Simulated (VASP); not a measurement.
The system is Li2ClF.

```
CELL_PARAMETERS angstrom
3.34315 0.00000 0.00000
0.00000 3.34315 0.00000
0.00000 0.00000 4.60128
ATOMIC_POSITIONS crystal
F 0.00000 0.00000 0.00000
Li 0.00000 0.00000 0.50000
Li 0.50000 0.50000 0.00000
Cl 0.50000 0.50000 0.50000
```

Base run:

- Program: VASP 6.6.1
- Functional: PBEsol
- Potentials or basis: VASP PAW PBE potentials, release 64 (F, Li_sv, Cl)
- Cutoff: 750 eV
- k mesh: 6 × 6 × 4
- Occupations: gaussian, width 0.01 eV
- Spin: no spin polarisation

Its results: band gap on the k mesh 6.42 eV; pressure -0.6 GPa.

**Question.** The run is repeated on the same cell with these changes: functional from PBEsol to r2SCAN; cutoff from 750 eV to 830 eV; k mesh from 6 × 6 × 4 to 3 × 3 × 3. What comes out?

**Answer.** Band gap on the k mesh 7.80 eV (least direct gap 7.85 eV); pressure -0.1 GPa.

Several settings changed at once.

Caveats: some runs use coarse meshes; the PAW data sets were made with another functional, which shifts forces and pressure a little.

A k mesh can miss the band edges.

Wall time of the runs with 4 atoms in the input: r2SCAN single point, 50 s on one MPI rank of Intel Xeon 8481C; PBEsol single point, 63 s on one MPI rank of Intel Xeon (Emerald Rapids). Launch command: `mpirun -np 1 vasp_std > vasp.out`. The times give a sense of scale, and aren't a controlled comparison. The hosts were shared with other jobs.
